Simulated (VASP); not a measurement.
Input of a VASP 6.6.1 run:

File INCAR:

```
SYSTEM = C
PREC = Accurate
ENCUT = 520
EDIFF = 1E-7
ISMEAR = 0
SIGMA = 0.05
LREAL = .False.
LASPH = .True.
NELM = 120
ALGO = Normal
ISIF = 2
LWAVE = .False.
LCHARG = .False.
LDIPOL = .True.
IDIPOL = 3
DIPOL = 0.5 0.5 0.500
GGA = PE
IVDW = 12
IBRION = 2
NSW = 60
EDIFFG = -0.04
GGA_COMPAT = .False.
NELMIN = 4
NELMDL = -8
```

Contents of KPOINTS:

```
Automatic mesh
0
Gamma
  12 12 1
  0 0 0
```

The input POSCAR:

```
C
1.0
    2.4658514366      0.0000000029      0.0000000000
   -1.2329257208      2.1354899846      0.0000000000
    0.0000000000      0.0000000000     20.0000023733
C
2
Direct
    0.0000000000      0.0000000000      0.5000000593
    0.6666666667      0.3333333333      0.4999999407
```

Potentials or basis: VASP PAW PBE potentials, release 64 (C).

Command:

```console
$ cat potpaw_PBE.64/C/POTCAR > POTCAR
$ mpirun -np 1 vasp_std > vasp.out
```

Estimate the dispersion energy per atom.

-0.089 eV.

What does it give for the band gap on the k mesh?

Zero (filled and empty bands touch).

Final structure:
```xyz
2
Lattice="2.4659 0.0000 0.0000 -1.2329 2.1355 0.0000 0.0000 0.0000 20.0000" Properties=species:S:1:pos:R:3 pbc="T T T"
C     0.0000    0.0000   10.0000
C     1.2329    0.7118   10.0000
```

Cost: the PBE+D3(BJ) relaxation behind this (2 atoms in its input) needed 28 s of wall time on one MPI rank of Intel Xeon 8481C. The host was shared with other jobs.
